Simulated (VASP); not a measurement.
# Ti2C in VASP: further runs, part 3 of 3

VASP 6.6.1. Earlier steps stand in the parts before.

## Step 4: Single point, LDA

This run uses another cell than the first one.

INCAR reads:

```
SYSTEM = Ti2C
PREC = Accurate
ENCUT = 520
EDIFF = 1E-6
ISMEAR = -1
SIGMA = 0.1
LREAL = .FALSE.
LASPH = .TRUE.
NELM = 120
ALGO = Normal
ISIF = 2
LWAVE = .FALSE.
LCHARG = .FALSE.
LDIPOL = .TRUE.
IDIPOL = 3
DIPOL = 0.5 0.5 0.500
GGA = CA
NBANDS = 37
GGA_COMPAT = .FALSE.
NELMDL = -8
```

KPOINTS reads:

```
Automatic mesh
0
G
  6 6 1
  0 0 0
```

POSCAR reads:

```
Ti2C
1.0
    3.0813960000      0.0000000000      0.0000000000
   -1.5406980000      2.6685680000      0.0000000000
    0.0000000000      0.0000000000     23.0906254448
Ti C
4 2
Direct
    0.0000000460      0.0000000920      0.4450661360
    0.6666666831      0.3333333662      0.3464609488
    0.6666667751      0.3333335502      0.6535390512
    0.3333334122      0.6666668245      0.5549338640
    0.3333333646      0.6666667291      0.3957635424
    0.0000000937      0.0000001874      0.6042364576
```

Potentials or basis: VASP PAW LDA potentials, release 64 (Ti_sv, C).

Run with:

```sh
> cat potpaw_LDA.64/Ti_sv/POTCAR potpaw_LDA.64/C/POTCAR > POTCAR
> mpirun -np 1 vasp_std > vasp.out
```

OUTCAR:

```text
SYSTEM = Ti2C
   PREC = Accurate
   ENCUT = 520
   EDIFF = 1E-6
   ISMEAR = -1
   LREAL = .FALSE.
   LASPH = .TRUE.
   NELM = 120
   ISIF = 2
   GGA = CA
   NELMDL = -8

 ion  position               nearest neighbor table
   1  0.000  0.000  0.445-   5 2.11   5 2.11   5 2.11   2 2.89   2 2.89   2 2.89
   2  0.667  0.333  0.346-   5 2.11   5 2.11   5 2.11   1 2.89   1 2.89   1 2.89
   3  0.667  0.333  0.654-   6 2.11   6 2.11   6 2.11   4 2.89   4 2.89   4 2.89
   4  0.333  0.667  0.555-   6 2.11   6 2.11   6 2.11   3 2.89   3 2.89   3 2.89
   5  0.333  0.667  0.396-   2 2.11   1 2.11   2 2.11   1 2.11   2 2.11   1 2.11
   6  0.000  0.000  0.604-   3 2.11   3 2.11   4 2.11   4 2.11   4 2.11   3 2.11

  LATTYP: Found a hexagonal cell.
 ALAT       =     3.0813960000
 C/A-ratio  =     7.4935598816

  Lattice vectors:

 A1 = (   3.0813960000,   0.0000000000,   0.0000000000)
 A2 = (  -1.5406980000,   2.6685680000,   0.0000000000)
 A3 = (   0.0000000000,   0.0000000000,  23.0906254448)

Analysis of symmetry for initial positions (statically):
=====================================================================
 Subroutine PRICEL returns:
 Original cell was already a primitive cell.

 Routine SETGRP: Setting up the symmetry group for a
 hexagonal supercell.

 Subroutine GETGRP returns: Found 12 space group operations
 (whereof  6 operations were pure point group operations)
 out of a pool of 24 trial point group operations.

The static configuration has the point symmetry C_3v.
 The point group associated with its full space group is D_3d.

Analysis of symmetry for dynamics (positions and initial velocities):
=====================================================================
 Subroutine PRICEL returns:
 Original cell was already a primitive cell.

 Routine SETGRP: Setting up the symmetry group for a
 hexagonal supercell.

 Subroutine GETGRP returns: Found 12 space group operations
 (whereof  6 operations were pure point group operations)
 out of a pool of 24 trial point group operations.

The dynamic configuration has the point symmetry C_3v.
 The point group associated with its full space group is D_3d.

 Subroutine INISYM returns: Found 12 space group operations
 (whereof  6 operations are pure point group operations),
 and found     1 'primitive' translations

----------------------------------------------------------------------------------------

                                     Primitive cell

  volume of cell :     189.8722

  direct lattice vectors                    reciprocal lattice vectors
     3.081396000  0.000000000  0.000000000     0.324528233  0.187366408  0.000000000
    -1.540698000  2.668568000  0.000000000     0.000000000  0.374732816  0.000000000
     0.000000000  0.000000000 23.090625445     0.000000000  0.000000000  0.043307619

  length of vectors
     3.081396000  3.081396680 23.090625445     0.374732898  0.374732816  0.043307619

  position of ions in fractional coordinates (direct lattice)
     0.000000046  0.000000092  0.445066136
     0.666666683  0.333333366  0.346460949
     0.666666775  0.333333550  0.653539051
     0.333333412  0.666666824  0.554933864
[... 43 lines left out ...]
  0.500000  0.000000  0.000000      3.000000
  0.166667  0.166667  0.000000      6.000000
  0.333333  0.166667  0.000000     12.000000
  0.333333  0.333333  0.000000      2.000000
   k-points           NKPTS =      7   k-points in BZ     NKDIM =      7   number of bands    NBANDS=     37
   number of dos      NEDOS =    301   number of ions     NIONS =      6
   total plane-waves  NPLWV = 103680
   dimension x,y,z NGX =    24 NGY =   24 NGZ =  180
   dimension x,y,z NGXF=    48 NGYF=   48 NGZF=  360
   ions per type =               4   2
   NGX,Y,Z   is equivalent  to a cutoff of  12.95, 12.95, 12.96 a.u.
   NGXF,Y,Z  is equivalent  to a cutoff of  25.90, 25.90, 25.92 a.u.
 SYSTEM =  Ti2C
   PREC   = accura    normal or accurate (medium, high low for compatibility)
   ISTART =      0    job   : 0-new  1-cont  2-samecut
   ICHARG =      2    charge: 1-file 2-atom 10-const
   ISPIN  =      1    spin polarized calculation?
   LNONCOLLINEAR =      F non collinear calculations
   LSORBIT =      F    spin-orbit coupling
   LASPH  =      T    aspherical Exc in radial PAW
   ENCUT  =  520.0 eV  38.22 Ry    6.18 a.u.   5.73  5.73 42.93*2*pi/ulx,y,z
   NELM   =    120;   NELMIN=  2; NELMDL= -8     # of ELM steps
   EDIFF  = 0.1E-05   stopping-criterion for ELM
   LREAL  =      F    real-space projection
   EDIFFG = 0.1E-04   stopping-criterion for IOM
   NSW    =      0    number of steps for IOM
   IBRION =     -1    ionic relax: 0-MD 1-quasi-New 2-CG
   NFREE  =      0    steps in history (QN), initial steepest desc. (CG)
   ISIF   =      2    stress and relaxation
   ISYM   =      2    0-nonsym 1-usesym 2-fastsym
   POTIM  = 0.5000    time-step for ionic-motion
   TEBEG  =    0.0;   TEEND  =   0.0 temperature during run
   PSTRESS=    0.0 pullay stress
   NELECT =      56.0000    total number of electrons
   NUPDOWN=      -1.0000    fix difference up-down
   EMIN   =  10.00;   EMAX   =-10.00  energy-range for DOS
   EFERMI =   0.00;   METHOD = LEGACY
   ISMEAR =    -1;   SIGMA  =   0.10  broadening in eV -4-tet -1-fermi 0-gaus
   EFERMI_NEDOS =   21; number of points for ismear=-14 and -15
   IALGO  =     38    algorithm
   IMIX   =      4    mixing-type and parameters
     AMIX     =   0.40;   BMIX     =  1.00
     AMIX_MAG =   1.60;   BMIX_MAG =  1.00
  volume/ion in A,a.u.               =      31.65       213.55
  Fermi-wavevector in a.u.,A,eV,Ry     =   1.089725  2.059282 16.156933  1.187501
  Thomas-Fermi vector in A             =   2.225935
   LORBIT       =      0    0 simple, 1 ext, 2 COOP (PROOUT), +10 PAW based schemes
   GGA     = CA    functional components
   LHFCALC =     F    Hartree Fock is set to
   AEXX    =    0.0000 exact exchange contribution
   IVDW    =     0    specifies the selected vdW correction
   LEPSILON=     F    determine dielectric tensor
   LRPA    =     F    only Hartree local field effects (RPA)
 non-spin polarized calculation
  energy-cutoff  :      520.00
  volume of cell :      189.87
 maximum number of plane-waves:      5136
 NGX is ok and might be reduce to    24
   NGX = 11   NGY = 11   NGZ = 85

 dipolmoment           0.000000      0.000000      0.000000 electrons x Angstroem

 number of electron      55.9999987 magnetization

 dipolmoment           0.000000      0.000000     -0.000000 electrons x Angstroem

 Free energy of the ion-electron system (eV)
  ---------------------------------------------------
  ext. energy  EPLUGINS =         0.00000000
  ---------------------------------------------------
  free energy    TOTEN  =       -56.58342490 eV

  energy without entropy =      -56.35034246  energy(sigma->0) =      -56.46688368

 E-fermi :   0.8898     XC(G=0):  -5.9456

 val. band max:        0.8571812518   @ k =   0.3333   0.3333   0.0000
 cond. band min:       0.9288393651   @ k =   0.1667   0.1667   0.0000
 fundamental gap:      0.0716581133
 Fermi energy:         0.8898329116

 k-point     1 :       0.0000    0.0000    0.0000
  band No.  band energies     occupation
      1     -55.2855      2.00000
      2     -55.2845      2.00000
      3     -55.0915      2.00000
      4     -55.0632      2.00000
      5     -32.2055      2.00000
      6     -32.1676      2.00000
[... 269 lines left out ...]
     36       3.4818      0.00000
     37       3.7090      0.00000

------------------------ aborting loop because EDIFF is reached ----------------------------------------

 vacuum level on the upper side and lower side of the slab       (xc-potential included)        -0.226        -0.226

  FORCE on cell =-STRESS in cart. coord.  units (eV):
  Direction    XX          YY          ZZ          XY          YZ          ZX
  --------------------------------------------------------------------------------------
  -------------------------------------------------------------------------------------
  Total       -5.5479887     -5.5479920     -4.1579780      0.0000000      0.0000000      0.0000000
  in kB      -46.8149610    -46.8149885    -35.0857923      0.0000000      0.0000000      0.0000000
  external PRESSURE =     -42.9052473 kB  Pullay stress =       0.0000000 kB

 VOLUME and BASIS-vectors are now :
 -----------------------------------------------------------------------------
  energy-cutoff  :      520.00
  volume of cell :      189.87
      direct lattice vectors                 reciprocal lattice vectors
     3.081396000  0.000000000  0.000000000     0.324528233  0.187366408  0.000000000
    -1.540698000  2.668568000  0.000000000     0.000000000  0.374732816  0.000000000
     0.000000000  0.000000000 23.090625445     0.000000000  0.000000000  0.043307619

 POSITION                                       TOTAL-FORCE (eV/Angst)
 -----------------------------------------------------------------------------------
     -0.00000      0.00000     10.27686         0.000000      0.000000     -0.158968
      1.54070      0.88952      8.00000         0.000000      0.000000      0.991289
      1.54070      0.88952     15.09063        -0.000000      0.000000     -0.991289
     -0.00000      1.77905     12.81377        -0.000000     -0.000000      0.158968
      0.00000      1.77905      9.13843         0.000000      0.000000     -0.518370
      0.00000      0.00000     13.95220         0.000000      0.000000      0.518370
 -----------------------------------------------------------------------------------
    total drift:                                0.000000     -0.002407      0.000120

  FREE ENERGIE OF THE ION-ELECTRON SYSTEM (eV)
  ---------------------------------------------------
  free  energy   TOTEN  =       -56.5834249037 eV

  energy  without entropy=      -56.3503424637  energy(sigma->0) =      -56.46688368

 vacuum level on the upper side and lower side of the slab         5.336         5.336
```

It took 1.8 min on 1 thread of AMD EPYC 7R13, shared host; peak memory 0.25 GiB.

What came out:

```
Free energy            : -56.5834 eV
Largest force          : 0.991 eV/Å
Band gap on the k mesh : zero (bands 28 and 29 overlap by 0.36 eV)
```

Forces in eV/Å, atoms in the order of the input:
```
Ti   0.000  0.000 -0.159
Ti   0.000  0.000  0.991
Ti   0.000  0.000 -0.991
Ti   0.000  0.000  0.159
C    0.000  0.000 -0.518
C    0.000  0.000  0.518
```

Caveat: the k points lie up to 0.39 Å⁻¹ apart.

## Step 5: Overview

```csv
cell,gap on the mesh (eV),largest force (eV/Å)
"a = 3.081, b = 3.081, c = 17.091 Å, angles 90.0, 90.0, 120.0°, 6 atoms",none,0.99
"a = 3.081, b = 3.081, c = 20.091 Å, angles 90.0, 90.0, 120.0°, 6 atoms",none,0.99
"a = 3.081, b = 3.081, c = 23.091 Å, angles 90.0, 90.0, 120.0°, 6 atoms",none,0.99
```

Alike in all rows: task single point; level LDA; potentials or basis VASP PAW LDA potentials, release 64 (Ti_sv, C); no spin polarisation; k mesh 6 × 6 × 1; cutoff (eV) 520; smearing fermi-dirac 0.1 eV.

Caveats: all runs use coarse meshes.

Total energies depend on the potentials used, so only differences within one code and one set of settings carry meaning.

The gap in the log of VASP goes by the Fermi energy; the results here count the filled bands.